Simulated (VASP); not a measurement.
# TiO (P1) in VASP: a series of runs, part 2 of 3

VASP 6.6.1.

## Step 3: Single point, PBEsol

The input, INCAR:

```
ALGO     = Normal         # electronic algorithm
EDIFF    = 1E-6           # SCF threshold, eV
ENCUT    = 520            # plane-wave cutoff, eV
GGA      = PS             # functional
ISIF     = 2              # what is computed and relaxed
ISMEAR   = 0              # smearing method
LASPH    = T              # aspherical terms in the spheres
LCHARG   = T              # write CHGCAR
LELF     = T              # ELF
LREAL    = F              # projectors in reciprocal space
LVHAR    = T            
LWAVE    = F              # write WAVECAR
NBANDS   = 16             # bands
NELM     = 80             # most SCF steps
PREC     = Accurate       # precision mode
SIGMA    = 0.1            # smearing width, eV
```

The input, KPOINTS:

```
k-points
0
Gamma
  6 6 4
```

The input, POSCAR:

```
TiO
1.0
    3.0543329017     -0.0506268666      0.0118645954
   -1.5710106034      2.6498467261     -0.0139353822
    0.0126737107     -0.0098713744      3.2778685779
Ti O
1 1
Direct
    0.6620042567      0.2992635663     -0.0324780062
   -0.0537248611     -0.0316539179      0.4519320131
```

Potentials or basis: VASP PAW PBE potentials, release 64 (Ti_sv, O).

Launch:

```console
$ cat potpaw_PBE.64/Ti_sv/POTCAR potpaw_PBE.64/O/POTCAR > POTCAR
$ mpirun -np 1 vasp_std > vasp.out
```

OUTCAR:

```text
EDIFF = 1E-6
   ENCUT = 520
   GGA = PS
   ISIF = 2
   ISMEAR = 0
   LASPH = T
   LREAL = F
   NELM = 80
   PREC = Accurate

 ion  position               nearest neighbor table
   1  0.662  0.299  0.968-   2 2.30   2 2.35   2 2.37
   2  0.946  0.968  0.452-   1 2.30   1 2.35   1 2.37

  LATTYP: Found a triclinic cell.
 ALAT       =     3.0805772483
 B/A-ratio  =     0.9714705136
 C/A-ratio  =     1.0640564019
 COS(alpha) =     0.0013911083
 COS(beta)  =     0.0090857486
 COS(gamma) =     0.4943207438

  Lattice vectors:

 A1 = (  -1.5710106034,   2.6498467261,  -0.0139353822)
 A2 = (   1.4833222983,   2.5992198595,  -0.0020707868)
 A3 = (  -0.0126737107,   0.0098713744,  -3.2778685779)

Analysis of symmetry for initial positions (statically):
=====================================================================
 Subroutine PRICEL returns:
 Original cell was already a primitive cell.

 Routine SETGRP: Setting up the symmetry group for a
 triclinic supercell.

 Subroutine GETGRP returns: Found  1 space group operations
 (whereof  1 operations were pure point group operations)
 out of a pool of  2 trial point group operations.

The static configuration has the point symmetry C_1 .

Analysis of symmetry for dynamics (positions and initial velocities):
=====================================================================
 Subroutine PRICEL returns:
 Original cell was already a primitive cell.

 Routine SETGRP: Setting up the symmetry group for a
 triclinic supercell.

 Subroutine GETGRP returns: Found  1 space group operations
 (whereof  1 operations were pure point group operations)
 out of a pool of  2 trial point group operations.

The dynamic configuration has the point symmetry C_1 .

 Subroutine INISYM returns: Found  1 space group operations
 (whereof  1 operations are pure point group operations),
 and found     1 'primitive' translations

----------------------------------------------------------------------------------------

                                     Primitive cell

  volume of cell :      26.2681

  direct lattice vectors                    reciprocal lattice vectors
     3.054332902 -0.050626867  0.011864595     0.330655717  0.196031734 -0.000688109
    -1.571010603  2.649846726 -0.013935382     0.006313012  0.381129011  0.001123370
     0.012673711 -0.009871374  3.277868578    -0.001170005  0.000910757  0.305083561

  length of vectors
     3.054775495  3.080577248  3.277907943     0.384398384  0.381182947  0.305087164

  position of ions in fractional coordinates (direct lattice)
     0.662004257  0.299263566  0.967521994
     0.946275139  0.968346082  0.451932013

  ion indices of the primitive-cell ions
   primitive index   ion index
                 1           1
                 2           2

----------------------------------------------------------------------------------------

 KPOINTS: k-points

Automatic generation of k-mesh.
 Grid dimensions read from file:
 generate k-points for:    6    6    4

 Generating k-lattice:

  Cartesian coordinates                     Fractional coordinates (reciprocal lattice)
     0.055109286  0.032671956 -0.000114685     0.166666667 -0.000000000 -0.000000000
     0.001052169  0.063521502  0.000187228     0.000000000  0.166666667  0.000000000
    -0.000292501  0.000227689  0.076270890     0.000000000  0.000000000  0.250000000

  Length of vectors
     0.064066397  0.063530491  0.076271791

  Shift w.r.t. Gamma in fractional coordinates (k-lattice)
     0.000000000  0.000000000  0.000000000

 Subroutine IBZKPT returns following result:
 ===========================================

 Found     76 irreducible k-points:

 Following reciprocal coordinates:
            Coordinates               Weight
  0.000000  0.000000  0.000000      1.000000
  0.166667 -0.000000  0.000000      2.000000
  0.333333  0.000000 -0.000000      2.000000
  0.500000  0.000000 -0.000000      1.000000
 -0.000000  0.166667  0.000000      2.000000
  0.166667  0.166667 -0.000000      2.000000
[... 16 lines left out ...]
  0.333333  0.000000  0.250000      2.000000
  0.500000  0.000000  0.250000      2.000000
 [... further k-points ...]
   k-points           NKPTS =     76   k-points in BZ     NKDIM =     76   number of bands    NBANDS=     16
   number of dos      NEDOS =    301   number of ions     NIONS =      2
   total plane-waves  NPLWV =  13824
   dimension x,y,z NGX =    24 NGY =   24 NGZ =   24
   dimension x,y,z NGXF=    48 NGYF=   48 NGZF=   48
   ions per type =               1   1
   NGX,Y,Z   is equivalent  to a cutoff of  13.06, 12.95, 12.17 a.u.
   NGXF,Y,Z  is equivalent  to a cutoff of  26.12, 25.90, 24.34 a.u.
 SYSTEM =  unknown system
   PREC   = accura    normal or accurate (medium, high low for compatibility)
   ISTART =      0    job   : 0-new  1-cont  2-samecut
   ICHARG =      2    charge: 1-file 2-atom 10-const
   ISPIN  =      1    spin polarized calculation?
   LNONCOLLINEAR =      F non collinear calculations
   LSORBIT =      F    spin-orbit coupling
   LASPH  =      T    aspherical Exc in radial PAW
   ENCUT  =  520.0 eV  38.22 Ry    6.18 a.u.   5.68  5.73  6.09*2*pi/ulx,y,z
   NELM   =     80;   NELMIN=  2; NELMDL= -5     # of ELM steps
   EDIFF  = 0.1E-05   stopping-criterion for ELM
   LREAL  =      F    real-space projection
   EDIFFG = 0.1E-04   stopping-criterion for IOM
   NSW    =      0    number of steps for IOM
   IBRION =     -1    ionic relax: 0-MD 1-quasi-New 2-CG
   NFREE  =      0    steps in history (QN), initial steepest desc. (CG)
   ISIF   =      2    stress and relaxation
   ISYM   =      2    0-nonsym 1-usesym 2-fastsym
   POTIM  = 0.5000    time-step for ionic-motion
   TEBEG  =    0.0;   TEEND  =   0.0 temperature during run
   PSTRESS=    0.0 pullay stress
   NELECT =      18.0000    total number of electrons
   NUPDOWN=      -1.0000    fix difference up-down
   EMIN   =  10.00;   EMAX   =-10.00  energy-range for DOS
   EFERMI =   0.00;   METHOD = LEGACY
   ISMEAR =     0;   SIGMA  =   0.10  broadening in eV -4-tet -1-fermi 0-gaus
   EFERMI_NEDOS =   21; number of points for ismear=-14 and -15
   IALGO  =     38    algorithm
   IMIX   =      4    mixing-type and parameters
     AMIX     =   0.40;   BMIX     =  1.00
     AMIX_MAG =   1.60;   BMIX_MAG =  1.00
  volume/ion in A,a.u.               =      13.13        88.63
  Fermi-wavevector in a.u.,A,eV,Ry     =   1.443298  2.727437 28.342402  2.083108
  Thomas-Fermi vector in A             =   2.561721
   LORBIT       =      0    0 simple, 1 ext, 2 COOP (PROOUT), +10 PAW based schemes
   GGA     = PS    functional components
   LHFCALC =     F    Hartree Fock is set to
   AEXX    =    0.0000 exact exchange contribution
   IVDW    =     0    specifies the selected vdW correction
   LEPSILON=     F    determine dielectric tensor
   LRPA    =     F    only Hartree local field effects (RPA)
 non-spin polarized calculation
 Gauss-broadening in eV      SIGMA  =   0.10
  energy-cutoff  :      520.00
  volume of cell :       26.27
 maximum number of plane-waves:       718
   NGX = 11   NGY = 11   NGZ = 13

 number of electron      17.9999996 magnetization

 Free energy of the ion-electron system (eV)
  ---------------------------------------------------
  ext. energy  EPLUGINS =         0.00000000
  ---------------------------------------------------
  free energy    TOTEN  =       -17.36115255 eV

  energy without entropy =      -17.35963847  energy(sigma->0) =      -17.36039551

 E-fermi :   7.2164     XC(G=0): -11.4449

 val. band max:        7.1656774595   @ k =   0.3333   0.3333  -0.0000
 cond. band min:       7.3147588932   @ k =   0.0000   0.0000   0.2500
 fundamental gap:      0.1490814337
 Fermi energy:         7.2164031674

 k-point     1 :       0.0000    0.0000    0.0000
  band No.  band energies     occupation
      1     -50.6032      2.00000
      2     -27.0088      2.00000
      3     -26.6919      2.00000
      4     -26.6555      2.00000
      5     -12.2073      2.00000
      6       2.7938      2.00000
[... 8 lines left out ...]
     15      19.3474      0.00000
     16      20.9351      0.00000
[... 419 lines left out ...]
 k-point    24 :       0.5000    0.0000    0.2500
  band No.  band energies     occupation
      1     -50.5474      2.00000
      2     -27.0181      2.00000
      3     -27.0035      2.00000
      4     -26.7663      2.00000
      5     -11.4200      2.00000
      6       0.8575      2.00000
[... 8 lines left out ...]
     15      15.5793      0.00000
     16      19.4330      0.00000

 [... further k-points ...]
[... 5 lines left out ...]
  --------------------------------------------------------------------------------------
  -------------------------------------------------------------------------------------
  Total       -5.5462355     -5.3358942     -8.8195132      1.1518267      0.0085923      0.0641078
  in kB     -338.2824877   -325.4531038   -537.9300694     70.2535621      0.5240704      3.9101409
  external PRESSURE =    -400.5552203 kB  Pullay stress =       0.0000000 kB

 VOLUME and BASIS-vectors are now :
 -----------------------------------------------------------------------------
  energy-cutoff  :      520.00
  volume of cell :       26.27
      direct lattice vectors                 reciprocal lattice vectors
     3.054332902 -0.050626867  0.011864595     0.330655717  0.196031734 -0.000688109
    -1.571010603  2.649846726 -0.013935382     0.006313012  0.381129011  0.001123370
     0.012673711 -0.009871374  3.277868578    -0.001170005  0.000910757  0.305083561

 POSITION                                       TOTAL-FORCE (eV/Angst)
 -----------------------------------------------------------------------------------
      1.56410      0.74994      3.17509        -0.338523     -0.012846      0.072623
      1.37468      2.51360      1.47911         0.338523      0.012846     -0.072623
 -----------------------------------------------------------------------------------
    total drift:                               -0.000080      0.000005     -0.000393

  FREE ENERGIE OF THE ION-ELECTRON SYSTEM (eV)
  ---------------------------------------------------
  free  energy   TOTEN  =       -17.3611525540 eV

  energy  without entropy=      -17.3596384669  energy(sigma->0) =      -17.36039551
```

It took 11 s on 1 thread of Intel Xeon 6975P-C (Granite Rapids), shared host; peak memory 0.15 GiB.

Results:

| Property | Result |
| --- | --- |
| Free energy | -17.3612 eV |
| Pressure | -40.1 GPa |
| Largest force | 0.346 eV/Å |
| Band gap on the k mesh | 0.15 eV, indirect (least direct gap 0.33 eV) |

Forces on the atoms (eV/Å):
```
Ti  -0.339 -0.013  0.073
O    0.339  0.013 -0.073
```

Levels at points of the mesh, in eV from the valence-band top:
| k point | band 5 | band 6 | band 7 | band 8 | band 9 | band 10 | band 11 | band 12 | band 13 | band 14 |
| --- | --- | --- | --- | --- | --- | --- | --- | --- | --- | --- |
| (0.00, 0.00, 0.00) | -19.37 | -4.37 | -3.73 | -3.53 | -2.28 | 0.29 | 0.86 | 1.29 | 1.39 | 1.53 |
| (0.50, 0.00, 0.00) | -18.64 | -6.44 | -4.70 | -3.88 | -1.44 | 0.96 | 1.36 | 1.46 | 2.22 | 4.46 |
| (0.00, 0.50, 0.00) | -18.62 | -6.57 | -4.89 | -3.86 | -1.35 | 1.00 | 1.45 | 1.90 | 2.21 | 4.30 |
| (0.50, 0.50, 0.00) | -18.63 | -6.73 | -5.08 | -3.52 | -1.59 | 1.20 | 1.59 | 2.12 | 2.21 | 4.13 |
| (0.00, 0.00, 0.50) | -18.90 | -7.18 | -3.79 | -3.07 | -0.27 | 0.15 | 0.41 | 1.26 | 1.92 | 5.11 |
| (0.50, 0.00, 0.50) | -18.53 | -5.97 | -5.88 | -4.60 | -0.48 | 0.93 | 1.85 | 2.16 | 2.47 | 5.40 |
| (0.00, 0.50, 0.50) | -18.59 | -5.86 | -5.81 | -4.34 | -0.80 | 0.83 | 1.83 | 2.14 | 2.27 | 5.87 |
| (0.50, 0.50, 0.50) | -18.68 | -5.79 | -5.77 | -4.05 | -1.08 | 0.90 | 1.81 | 2.09 | 2.21 | 6.42 |

Caveat: the k points lie up to 0.48 Å⁻¹ apart; the PAW data sets were made with another functional, which shifts forces and pressure a little. A k mesh can miss the band edges.

(Continued in part 3 of 3.)
